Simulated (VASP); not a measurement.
# GaN (P3m1) in VASP: notebook

GaN is run at these levels: PBE; tasks: single point.

Everything below comes from runs of VASP 6.6.1. Logs are shortened: lines on timing, memory, paths and dates and some standing lists are left out, and cuts for length are marked.

### 1 The cell of the first run

Symmetry: P3m1, No. 156, trigonal system. Conventional cell: a = 3.180 Å, b = 3.180 Å, c = 5.166 Å, α = 90.00°, β = 90.00°, γ = 120.00°. Ga (site symmetry 3m) has 4 N at 1.89 to 2.12 Å within 2.5 Å. Within 2.6 Å of Ga (site symmetry 3m) lie 4 N at 1.94 to 1.95 Å. N (site symmetry 3m) has 4 Ga at 1.95 to 2.12 Å within 2.6 Å. N (site symmetry 3m) has 4 Ga at 1.89 to 1.94 Å within 2.5 Å.

### 2 Single point, PBE (atom 1 (Ga) moved -0.180 Å towards its neighbour atom 3 (N) at 1.937 Å)

INCAR

```
PREC     = Accurate       # precision mode
ENCUT    = 520            # plane-wave cutoff, eV
EDIFF    = 1E-6           # SCF threshold, eV
ISMEAR   = 0              # smearing method
SIGMA    = 0.05           # smearing width, eV
LREAL    = F              # projectors in reciprocal space
LASPH    = T              # aspherical terms in the spheres
NELM     = 100            # most SCF steps
ALGO     = Normal         # electronic algorithm
ISIF     = 2              # what is computed and relaxed
LWAVE    = F              # write WAVECAR
LCHARG   = F              # write CHGCAR
GGA      = PE             # functional
NBANDS   = 26             # bands
```

KPOINTS

```
regular mesh
0
Gamma
  12 12 6
```

POSCAR

```
GaN
1.0
    3.1799996605      0.0000000000      0.0000000000
   -1.5899998303      2.7539604900      0.0000000000
    0.0000000000      0.0000000000      5.1660000000
Ga N
2 2
Direct
    0.3333333333      0.6666666667     -0.0348432056
    0.6666666667      0.3333333333      0.5000000000
    0.3333333333      0.6666666667      0.3750000000
    0.6666666667      0.3333333333      0.8750000000
```

Potentials or basis: VASP PAW PBE potentials, release 64 (Ga_d, N).

Started as:

```sh
$ cat potpaw_PBE.64/Ga_d/POTCAR potpaw_PBE.64/N/POTCAR > POTCAR
$ mpirun -np 1 vasp_std > vasp.out
```

OUTCAR:

```text
PREC = Accurate
   ENCUT = 520
   EDIFF = 1E-6
   ISMEAR = 0
   LREAL = F
   LASPH = T
   NELM = 100
   ISIF = 2
   GGA = PE

 ion  position               nearest neighbor table
   1  0.333  0.667  0.965-   4 1.89   4 1.89   4 1.89   3 2.12
   2  0.667  0.333  0.500-   4 1.94   3 1.95   3 1.95   3 1.95
   3  0.333  0.667  0.375-   2 1.95   2 1.95   2 1.95   1 2.12
   4  0.667  0.333  0.875-   1 1.89   1 1.89   1 1.89   2 1.94

  LATTYP: Found a hexagonal cell.
 ALAT       =     3.1799996605
 C/A-ratio  =     1.6245284753

  Lattice vectors:

 A1 = (   3.1799996605,   0.0000000000,   0.0000000000)
 A2 = (  -1.5899998303,   2.7539604900,   0.0000000000)
 A3 = (   0.0000000000,   0.0000000000,   5.1660000000)

Analysis of symmetry for initial positions (statically):
=====================================================================
 Subroutine PRICEL returns:
 Original cell was already a primitive cell.

 Routine SETGRP: Setting up the symmetry group for a
 hexagonal supercell.

 Subroutine GETGRP returns: Found  6 space group operations
 (whereof  6 operations were pure point group operations)
 out of a pool of 24 trial point group operations.

The static configuration has the point symmetry C_3v.

Analysis of symmetry for dynamics (positions and initial velocities):
=====================================================================
 Subroutine PRICEL returns:
 Original cell was already a primitive cell.

 Routine SETGRP: Setting up the symmetry group for a
 hexagonal supercell.

 Subroutine GETGRP returns: Found  6 space group operations
 (whereof  6 operations were pure point group operations)
 out of a pool of 24 trial point group operations.

The dynamic configuration has the point symmetry C_3v.

 Subroutine INISYM returns: Found  6 space group operations
 (whereof  6 operations are pure point group operations),
 and found     1 'primitive' translations

----------------------------------------------------------------------------------------

                                     Primitive cell

  volume of cell :      45.2417

  direct lattice vectors                    reciprocal lattice vectors
     3.179999661  0.000000000  0.000000000     0.314465442  0.181556708  0.000000000
    -1.589999830  2.753960490  0.000000000     0.000000000  0.363113416  0.000000000
     0.000000000  0.000000000  5.166000000     0.000000000  0.000000000  0.193573364

  length of vectors
     3.179999661  3.179999661  5.166000000     0.363113416  0.363113416  0.193573364

  position of ions in fractional coordinates (direct lattice)
     0.333333333  0.666666667  0.965156794
     0.666666667  0.333333333  0.500000000
     0.333333333  0.666666667  0.375000000
     0.666666667  0.333333333  0.875000000

  ion indices of the primitive-cell ions
   primitive index   ion index
                 1           1
                 2           2
                 3           3
                 4           4

----------------------------------------------------------------------------------------

 KPOINTS: regular mesh

Automatic generation of k-mesh.
 Grid dimensions read from file:
 generate k-points for:   12   12    6

 Generating k-lattice:

  Cartesian coordinates                     Fractional coordinates (reciprocal lattice)
     0.026205454  0.015129726  0.000000000     0.083333333  0.000000000  0.000000000
     0.000000000  0.030259451  0.000000000     0.000000000  0.083333333  0.000000000
     0.000000000  0.000000000  0.032262227     0.000000000  0.000000000  0.166666667

  Length of vectors
     0.030259451  0.030259451  0.032262227

  Shift w.r.t. Gamma in fractional coordinates (k-lattice)
     0.000000000  0.000000000  0.000000000

 Subroutine IBZKPT returns following result:
 ===========================================

 Found    100 irreducible k-points:

 Following reciprocal coordinates:
            Coordinates               Weight
  0.000000  0.000000  0.000000      1.000000
  0.083333  0.000000  0.000000      6.000000
  0.166667  0.000000  0.000000      6.000000
  0.250000  0.000000  0.000000      6.000000
  0.333333  0.000000  0.000000      6.000000
  0.416667  0.000000  0.000000      6.000000
[... 16 lines left out ...]
  0.166667  0.000000  0.166667      6.000000
  0.000000  0.166667  0.166667      6.000000
 [... further k-points ...]
   k-points           NKPTS =    100   k-points in BZ     NKDIM =    100   number of bands    NBANDS=     26
   number of dos      NEDOS =    301   number of ions     NIONS =      4
   total plane-waves  NPLWV =  23040
   dimension x,y,z NGX =    24 NGY =   24 NGZ =   40
   dimension x,y,z NGXF=    48 NGYF=   48 NGZF=   80
   ions per type =               2   2
   NGX,Y,Z   is equivalent  to a cutoff of  12.55, 12.55, 12.87 a.u.
   NGXF,Y,Z  is equivalent  to a cutoff of  25.09, 25.09, 25.74 a.u.
 SYSTEM =  unknown system
   PREC   = accura    normal or accurate (medium, high low for compatibility)
   ISTART =      0    job   : 0-new  1-cont  2-samecut
   ICHARG =      2    charge: 1-file 2-atom 10-const
   ISPIN  =      1    spin polarized calculation?
   LNONCOLLINEAR =      F non collinear calculations
   LSORBIT =      F    spin-orbit coupling
   LASPH  =      T    aspherical Exc in radial PAW
   ENCUT  =  520.0 eV  38.22 Ry    6.18 a.u.   5.91  5.91  9.61*2*pi/ulx,y,z
   NELM   =    100;   NELMIN=  2; NELMDL= -5     # of ELM steps
   EDIFF  = 0.1E-05   stopping-criterion for ELM
   LREAL  =      F    real-space projection
   EDIFFG = 0.1E-04   stopping-criterion for IOM
   NSW    =      0    number of steps for IOM
   IBRION =     -1    ionic relax: 0-MD 1-quasi-New 2-CG
   NFREE  =      0    steps in history (QN), initial steepest desc. (CG)
   ISIF   =      2    stress and relaxation
   ISYM   =      2    0-nonsym 1-usesym 2-fastsym
   POTIM  = 0.5000    time-step for ionic-motion
   TEBEG  =    0.0;   TEEND  =   0.0 temperature during run
   PSTRESS=    0.0 pullay stress
   NELECT =      36.0000    total number of electrons
   NUPDOWN=      -1.0000    fix difference up-down
   EMIN   =  10.00;   EMAX   =-10.00  energy-range for DOS
   EFERMI =   0.00;   METHOD = LEGACY
   ISMEAR =     0;   SIGMA  =   0.05  broadening in eV -4-tet -1-fermi 0-gaus
   EFERMI_NEDOS =   21; number of points for ismear=-14 and -15
   IALGO  =     38    algorithm
   IMIX   =      4    mixing-type and parameters
     AMIX     =   0.40;   BMIX     =  1.00
     AMIX_MAG =   1.60;   BMIX_MAG =  1.00
  volume/ion in A,a.u.               =      11.31        76.33
  Fermi-wavevector in a.u.,A,eV,Ry     =   1.517036  2.866783 31.312431  2.301399
  Thomas-Fermi vector in A             =   2.626346
   LORBIT       =      0    0 simple, 1 ext, 2 COOP (PROOUT), +10 PAW based schemes
   GGA     = PE    functional components
   LHFCALC =     F    Hartree Fock is set to
   AEXX    =    0.0000 exact exchange contribution
   IVDW    =     0    specifies the selected vdW correction
   LEPSILON=     F    determine dielectric tensor
   LRPA    =     F    only Hartree local field effects (RPA)
 non-spin polarized calculation
 Gauss-broadening in eV      SIGMA  =   0.05
  energy-cutoff  :      520.00
  volume of cell :       45.24
 maximum number of plane-waves:      1236
   NGX = 11   NGY = 11   NGZ = 19

 number of electron      36.0000002 magnetization

 Free energy of the ion-electron system (eV)
  ---------------------------------------------------
  ext. energy  EPLUGINS =         0.00000000
  ---------------------------------------------------
  free energy    TOTEN  =       -24.03340915 eV

  energy without entropy =      -24.03340915  energy(sigma->0) =      -24.03340915

 E-fermi :   5.8156     XC(G=0): -11.7168

 val. band max:        5.5708214957   @ k =   0.0000   0.0000   0.0000
 cond. band min:       7.3310575406   @ k =   0.0000   0.0000   0.0000
 fundamental gap:      1.7602360449
 Fermi energy:         5.8155881910

 k-point     1 :       0.0000    0.0000    0.0000
  band No.  band energies     occupation
      1     -11.0007      2.00000
      2      -9.5107      2.00000
      3      -8.3493      2.00000
      4      -8.3493      2.00000
      5      -8.0570      2.00000
      6      -8.0206      2.00000
[... 18 lines left out ...]
     25      17.0914      0.00000
     26      17.0914      0.00000

 k-point     2 :       0.0833    0.0000    0.0000
  band No.  band energies     occupation
      1     -10.9375      2.00000
      2      -9.4802      2.00000
      3      -8.3392      2.00000
      4      -8.3340      2.00000
      5      -8.0606      2.00000
      6      -8.0214      2.00000
[... 18 lines left out ...]
     25      16.7803      0.00000
     26      17.2467      0.00000

 k-point     3 :       0.1667    0.0000    0.0000
  band No.  band energies     occupation
      1     -10.7679      2.00000
      2      -9.4001      2.00000
      3      -8.3004      2.00000
      4      -8.2929      2.00000
      5      -8.0766      2.00000
      6      -8.0222      2.00000
[... 18 lines left out ...]
     25      16.7875      0.00000
     26      17.6027      0.00000

 k-point     4 :       0.2500    0.0000    0.0000
  band No.  band energies     occupation
      1     -10.5492      2.00000
      2      -9.2991      2.00000
      3      -8.2406      2.00000
      4      -8.2309      2.00000
      5      -8.0906      2.00000
      6      -8.0177      2.00000
[... 18 lines left out ...]
     25      16.7441      0.00000
     26      18.0818      0.00000
[... 496 lines left out ...]
      1     -10.8921      2.00000
      2      -9.4729      2.00000
      3      -8.3399      2.00000
      4      -8.3347      2.00000
      5      -8.0596      2.00000
      6      -8.0221      2.00000
[... 18 lines left out ...]
     25      16.5865      0.00000
     26      17.0917      0.00000

 k-point    23 :       0.1667    0.0000    0.1667
  band No.  band energies     occupation
      1     -10.7293      2.00000
      2      -9.3863      2.00000
      3      -8.3031      2.00000
      4      -8.2925      2.00000
      5      -8.0762      2.00000
      6      -8.0237      2.00000
[... 18 lines left out ...]
     25      16.4061      0.00000
     26      17.2819      0.00000

 k-point    24 :       0.0000    0.1667    0.1667
  band No.  band energies     occupation
      1     -10.7291      2.00000
      2      -9.3867      2.00000
      3      -8.3029      2.00000
      4      -8.2935      2.00000
      5      -8.0835      2.00000
      6      -8.0214      2.00000
[... 18 lines left out ...]
     25      16.4274      0.00000
     26      17.5547      0.00000

 [... further k-points ...]
[... 5 lines left out ...]
  --------------------------------------------------------------------------------------
  -------------------------------------------------------------------------------------
  Total        3.0782776      3.0782776      1.4224377     -0.0000000      0.0000000      0.0000000
  in kB      109.0132249    109.0132249     50.3737941     -0.0000000      0.0000000      0.0000000
  external PRESSURE =      89.4667480 kB  Pullay stress =       0.0000000 kB

 VOLUME and BASIS-vectors are now :
 -----------------------------------------------------------------------------
  energy-cutoff  :      520.00
  volume of cell :       45.24
      direct lattice vectors                 reciprocal lattice vectors
     3.179999661  0.000000000  0.000000000     0.314465442  0.181556708  0.000000000
    -1.589999830  2.753960490  0.000000000     0.000000000  0.363113416  0.000000000
     0.000000000  0.000000000  5.166000000     0.000000000  0.000000000  0.193573364

 POSITION                                       TOTAL-FORCE (eV/Angst)
 -----------------------------------------------------------------------------------
     -0.00000      1.83597      4.98600         0.000000     -0.000000      2.599741
      1.59000      0.91799      2.58300        -0.000000      0.000000     -1.593790
     -0.00000      1.83597      1.93725         0.000000      0.000000     -0.510905
      1.59000      0.91799      4.52025        -0.000000      0.000000     -0.495047
 -----------------------------------------------------------------------------------
    total drift:                               -0.000002     -0.000000      0.000030

  FREE ENERGIE OF THE ION-ELECTRON SYSTEM (eV)
  ---------------------------------------------------
  free  energy   TOTEN  =       -24.0334091542 eV

  energy  without entropy=      -24.0334091542  energy(sigma->0) =      -24.03340915
```

It took 53 s on 1 thread of Intel Xeon Platinum 8488C (Sapphire Rapids), shared host; peak memory 0.22 GiB.

What came out:

- Free energy: -24.0334 eV
- Pressure: 8.9 GPa
- Largest force: 2.600 eV/Å
- Band gap on the k mesh: 1.76 eV

Forces in eV/Å, atoms in the order of the input:
```
Ga   0.000  0.000  2.600
Ga   0.000  0.000 -1.594
N    0.000  0.000 -0.511
N    0.000  0.000 -0.495
```

Stress tensor (GPa, compression positive):
```
10.90  0.00  0.00
 0.00 10.90  0.00
 0.00  0.00  5.04
```

Levels at points of the mesh, in eV from the valence-band top:
```
           k point  band 14  band 15  band 16  band 17  band 18  band 19  band 20  band 21  band 22  band 23
(0.00, 0.00, 0.00)    -1.46    -1.46    -0.03     0.00     0.00     1.76     4.08     9.09     9.67     9.67
(0.50, 0.00, 0.00)    -5.50    -4.16    -3.22    -2.08    -1.17     4.65     5.61     6.04     8.50     9.98
(0.00, 0.00, 0.50)    -3.40    -1.29    -1.29    -0.19    -0.19     3.78     4.47     7.92     8.69     9.88
(0.50, 0.00, 0.50)    -6.43    -2.87    -2.17    -1.63    -1.53     4.24     4.32     7.34     7.66     9.65
```

Caveat: the cell differs from its parent crystal (atom 1 (Ga) moved -0.180 Å towards its neighbour atom 3 (N) at 1.937 Å); the cell stands under pressure; forces of over 1 eV/Å act on the atoms, so gaps and moduli don't describe the material at rest.

### 3 Single point, PBE (atom 1 (Ga) moved -0.240 Å towards its neighbour atom 3 (N) at 1.937 Å)

INCAR

```
ALGO     = Normal         # electronic algorithm
EDIFF    = 1E-7           # SCF threshold, eV
ENCUT    = 520            # plane-wave cutoff, eV
GGA      = PE             # functional
ISIF     = 2              # what is computed and relaxed
ISMEAR   = 0              # smearing method
LASPH    = T              # aspherical terms in the spheres
LCHARG   = T              # write CHGCAR
LELF     = T              # ELF
LREAL    = F              # projectors in reciprocal space
LVHAR    = T            
LWAVE    = F              # write WAVECAR
NBANDS   = 26             # bands
NELM     = 100            # most SCF steps
PREC     = Accurate       # precision mode
SIGMA    = 0.05           # smearing width, eV
```

KPOINTS

```
k-points
0
Gamma
  12 12 6
```

Changes to POSCAR since step 2:

```diff
@@ -8,3 +8,3 @@
 Direct
-    0.3333333333      0.6666666667     -0.0348432056
+    0.3333333333      0.6666666667     -0.0464576074
     0.6666666667      0.3333333333      0.5000000000
```

Potentials or basis: VASP PAW PBE potentials, release 64 (Ga_d, N).

Started as:

```sh
$ cat potpaw_PBE.64/Ga_d/POTCAR potpaw_PBE.64/N/POTCAR > POTCAR
$ mpirun -np 1 vasp_std > vasp.out
```

Wall time 62 s (1 thread of Intel Xeon Platinum 8488C (Sapphire Rapids), shared host); peak memory 0.23 GiB.

It converged, with:

- Free energy: -23.8613 eV
- Pressure: 9.9 GPa
- Largest force: 3.109 eV/Å
- Band gap on the k mesh: 1.62 eV

Forces in eV/Å, atoms in the order of the input:
```
Ga   0.000  0.000  3.109
Ga   0.000  0.000 -2.053
N    0.000  0.000 -0.471
N    0.000  0.000 -0.585
```

Stress tensor (GPa, compression positive):
```
12.46  0.00  0.00
 0.00 12.46  0.00
 0.00  0.00  4.89
```

Levels at points of the mesh, in eV from the valence-band top:
| k point | band 16 | band 17 | band 18 | band 19 | band 20 | band 21 |
| --- | --- | --- | --- | --- | --- | --- |
| (0.00, 0.00, 0.00) | -0.07 | 0.00 | 0.00 | 1.62 | 4.00 | 8.98 |
| (0.50, 0.00, 0.00) | -3.46 | -2.06 | -1.21 | 4.43 | 5.57 | 5.98 |
| (0.00, 0.00, 0.50) | -1.54 | -0.15 | -0.15 | 3.59 | 4.46 | 7.71 |
| (0.50, 0.00, 0.50) | -2.28 | -1.60 | -1.44 | 4.11 | 4.21 | 7.17 |

Caveat: the cell differs from its parent crystal (atom 1 (Ga) moved -0.240 Å towards its neighbour atom 3 (N) at 1.937 Å); the cell stands under pressure; forces of over 1 eV/Å act on the atoms, so gaps and moduli don't describe the material at rest.
